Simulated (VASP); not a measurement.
SiO2: single point with PBE

The system is SiO2.

```xyz
6
Lattice="-2.5134 2.5134 3.6894 2.5134 -2.5134 3.6894 2.5134 2.5134 -3.6894" Properties=species:S:1:pos:R:3 pbc="T T T"
Si   -0.0036    0.0028    0.0000
Si    0.0042    2.5152    1.8447
O     1.2537    2.9979    2.7713
O     0.4651    1.2307    0.9590
O    -1.2597    2.0728    2.7628
O    -0.4600    3.7440    0.8857
```

This cell differs from its parent crystal: atoms displaced along a vibrational mode.

- Program: VASP 6.6.1
- Task: single point
- Functional: PBE
- Potentials or basis: VASP PAW PBE potentials, release 64 (Si, O)
- Cutoff: 600 eV
- k mesh: 6 × 6 × 6
- Occupations: gaussian, width 0.05 eV
- Spin: no spin polarisation
- Dipole correction: no
- Further INCAR settings: ALGO = Normal; EDIFF = 1e-06; NBANDS = 25

The pressure is -0.2 GPa and the largest force is 0.051 eV/Å. The band gap on the k mesh is 5.72 eV.

Forces in eV/Å, atoms in the order of the input:
```
Si   0.008 -0.006  0.015
Si  -0.009 -0.004 -0.013
O    0.003 -0.036 -0.005
O   -0.022  0.026 -0.038
O    0.003 -0.006  0.004
O    0.017  0.027  0.037
```

Stress tensor (GPa, compression positive):
```
-0.16  0.00 -0.67
 0.00 -0.27 -0.08
-0.67 -0.08 -0.21
```

Levels at points of the mesh, in eV from the valence-band top:
```tsv
k point	band 13	band 14	band 15	band 16	band 17	band 18	band 19	band 20
(0.00, 0.00, 0.00)	-1.56	-0.67	-0.01	0.00	5.72	8.71	10.19	10.26
(0.50, 0.00, 0.00)	-1.49	-0.80	-0.52	-0.13	7.92	8.82	9.56	10.00
(0.00, 0.50, 0.00)	-1.50	-0.81	-0.52	-0.05	7.96	8.83	9.52	9.91
(0.00, 0.50, 0.50)	-1.49	-0.80	-0.52	-0.15	7.91	8.82	9.57	10.02
(0.50, 0.00, 0.50)	-1.49	-0.79	-0.53	-0.23	7.86	8.80	9.61	10.09
(0.50, 0.50, 0.00)	-0.99	-0.98	-0.40	-0.33	8.83	8.94	10.00	10.01
(0.00, 0.00, 0.50)	-0.99	-0.98	-0.39	-0.34	8.84	8.93	10.00	10.01
(0.50, 0.50, 0.50)	-1.44	-1.44	-0.35	-0.35	8.71	8.72	10.16	10.18
```

It took 9 min on 1 thread of Oxide Virtual Turin-like Processor (shared host), peak memory 0.37 GiB.

Caveat: the cell differs from its parent crystal (atoms displaced along a vibrational mode). A k mesh can miss the band edges.
